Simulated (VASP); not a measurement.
VSn7O16 (a cell with a defect): single point with PBE

The system is VSn7O16 (a cell with a defect).

```
CELL_PARAMETERS angstrom
-4.73800 4.73800 3.18650
4.73800 -4.73800 3.18650
4.73800 4.73800 -3.18650
ATOMIC_POSITIONS crystal
V 0.00091 0.00091 0.00000
Sn 0.50070 0.50070 0.00000
Sn 0.50076 0.00076 0.50000
Sn 0.00076 0.50076 0.50000
Sn 0.50091 0.50091 0.50012
Sn 0.00079 0.00079 0.49988
Sn 0.00067 0.50087 0.00000
Sn 0.50087 0.00067 0.00000
O 0.14719 0.14719 0.29267
O 0.65447 0.65447 0.30743
O 0.64813 0.15853 0.80518
O 0.15853 0.64813 0.80518
O 0.65330 0.34823 0.50001
O 0.15330 0.84822 0.49999
O 0.14256 0.33055 0.00000
O 0.67109 0.85903 0.00000
O 0.34704 0.34704 0.69257
O 0.85452 0.85452 0.70733
O 0.84295 0.35335 0.19482
O 0.35335 0.84295 0.19482
O 0.34823 0.65330 0.50001
O 0.84822 0.15330 0.49999
O 0.85903 0.67109 0.00000
O 0.33055 0.14256 0.00000
```

```yaml
Program: VASP 6.6.1
Task: single point
Functional: PBE
Potentials_or_basis: VASP PAW PBE potentials, release 64 (V_sv, Sn_d, O)
Cutoff: 520 eV
k_mesh: 4 × 4 × 4
Occupations: fermi-dirac, width 0.01 eV
Spin: collinear spin, ferromagnetic start
Starting_moments: "[1.0, 0.0, 0.0, 0.0, 0.0, 0.0, 0.0, 0.0, 0.0, 0.0, 0.0, 0.0, 0.0, 0.0, 0.0, 0.0, 0.0, 0.0, 0.0, 0.0, 0.0, 0.0, 0.0, 0.0] μB"
Dipole_correction: no
Further_INCAR_settings: LREAL = Auto; ALGO = Normal; EDIFF = 1e-06; NBANDS = 126
```

The pressure is 6.1 GPa. The largest force is 0.033 eV/Å, the band gap on the k mesh is 0.18 eV and the net moment is 1.00 μB per cell. The site moments are V +0.96; Sn +0.04, +0.00, +0.01 (each value once); O -0.02, +0.01, +0.00, -0.00, -0.01 (each value once) μB and the valence electrons inside the program's atomic spheres are V 11.36; Sn 12.26, 12.36, 12.32 (each value once); O 5.03, 5.07, 5.08, 5.04 (each value once).

Forces in eV/Å, atoms in the order of the input:
```
V    0.000  0.000 -0.010
Sn   0.000  0.000  0.014
Sn   0.000  0.000  0.001
Sn   0.000  0.000  0.001
Sn   0.000  0.000 -0.003
Sn   0.000  0.000 -0.003
Sn  -0.011  0.011 -0.002
Sn   0.011 -0.011 -0.002
O   -0.003 -0.003  0.003
O   -0.024 -0.024  0.001
O   -0.005 -0.014  0.003
O   -0.014 -0.005  0.003
O    0.010 -0.009  0.000
O    0.009 -0.010  0.000
O    0.010 -0.010  0.002
O    0.001 -0.001 -0.012
O    0.024  0.024  0.001
O    0.003  0.003  0.003
O    0.014  0.005  0.003
O    0.005  0.014  0.003
O   -0.009  0.010  0.000
O   -0.010  0.009  0.000
O   -0.001  0.001 -0.012
O   -0.010  0.010  0.002
```

Stress tensor (GPa, compression positive):
```
 5.59 -0.02  0.00
-0.02  5.59  0.00
 0.00  0.00  7.08
```

Levels at points of the mesh, in eV from the valence-band top:
Spin up:
```
           k point  band 101  band 102  band 103  band 104  band 105  band 106  band 107  band 108
(0.00, 0.00, 0.00)     -2.05     -2.05     -1.35     -0.31      0.18      0.71      0.84      2.28
(0.50, 0.00, 0.00)     -2.04     -1.92     -1.73      0.00      0.51      0.80      2.50      2.58
(0.50, 0.50, 0.00)     -2.13     -1.94     -1.71     -0.28      0.69      0.81      1.79      2.06
(0.00, 0.00, 0.50)     -2.09     -1.92     -1.74     -0.41      0.65      0.82      1.49      1.87
(0.50, 0.50, 0.50)     -1.97     -1.97     -1.82     -0.37      0.64      0.71      2.30      2.91
```
Spin down:
```tsv
k point	band 99	band 100	band 101	band 102	band 103	band 104	band 105	band 106	band 107	band 108
(0.00, 0.00, 0.00)	-2.12	-2.08	-2.07	-2.07	-1.37	0.19	1.24	1.34	1.36	2.59
(0.50, 0.00, 0.00)	-2.17	-2.09	-2.06	-1.94	-1.76	1.04	1.33	1.92	2.72	2.74
(0.50, 0.50, 0.00)	-2.40	-2.37	-2.15	-1.95	-1.74	1.20	1.33	1.33	1.79	2.39
(0.00, 0.00, 0.50)	-2.28	-2.26	-2.10	-1.93	-1.77	1.20	1.27	1.34	1.66	1.87
(0.50, 0.50, 0.50)	-2.28	-2.16	-1.99	-1.99	-1.85	1.19	1.22	1.30	2.86	2.92
```

It took 11 min on 4 MPI ranks on Intel(R) Xeon(R) 6975P-C (Granite Rapids), with other jobs on the host, peak memory 1.1 GiB a rank.

Caveat: spin-orbit coupling is left out, which moves the levels of the heavy elements.
